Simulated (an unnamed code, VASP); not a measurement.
**One calculation of SnO2, two programs**

```
Sn O
1.0
    -2.00550    2.00550    5.12274
     2.00550   -2.00550    5.12274
     2.00550    2.00550   -5.12274
Sn O
2 4
Direct
  0.75000 0.25000 0.50000
  0.00000 0.00000 0.00000
  0.65248 0.79708 0.85540
  0.95292 0.45292 0.50000
  0.20292 0.20292 0.00000
  0.54708 0.04708 0.50000
```

Alike in both runs: task single point; functional PBEsol; k mesh 10 × 10 × 10; occupations gaussian, width 0.05 eV; no spin polarisation.

|  | VASP | unnamed code |
| --- | --- | --- |
| version | VASP 6.6.1 | unnamed code |
| potentials or method | VASP PAW PBE potentials, release 64 (Sn_d, O) | scalar-relativistic, plane waves, PAW |
| plane-wave cutoff (eV) | 520 | 420 |
| valence electrons in the cell | 52 | 52 |

The unnamed code gave:

- gap on the k mesh at the Fermi level (eV): 1.20
- least direct gap on the mesh (eV): 1.66
- pressure (GPa): -1.8
- traceless stress, the component that is largest in VASP (GPa): 0.99
- rms of the force components (eV/Å): 0.614

Problem. Estimate VASP's values.

Solution. gap on the k mesh at the Fermi level (eV): 1.19; least direct gap on the mesh (eV): 1.65; pressure (GPa): -1.1; traceless stress, the component that is largest in VASP (GPa): 1.02; rms of the force components (eV/Å): 0.609.

VASP's potentials were made for PBE, not for PBEsol, and the unnamed code warns of the same on its side. Atom by atom the forces differ by 0.016 eV/Å (rms over components).

Cost of the runs:

- unnamed code: 82 s of wall time on 2 threads of an Arm Neoverse N1, started by `dft run input.yaml --threads 2 --pin off --max-ram 4096MiB --backend cpu --events-out ev --progress --plain --runs-dir out`.

Each run was timed once on a shared host, so it is rough. A run may also have computed things that aren't shown. The unnamed code was a development build. These times show the scale of the cost.
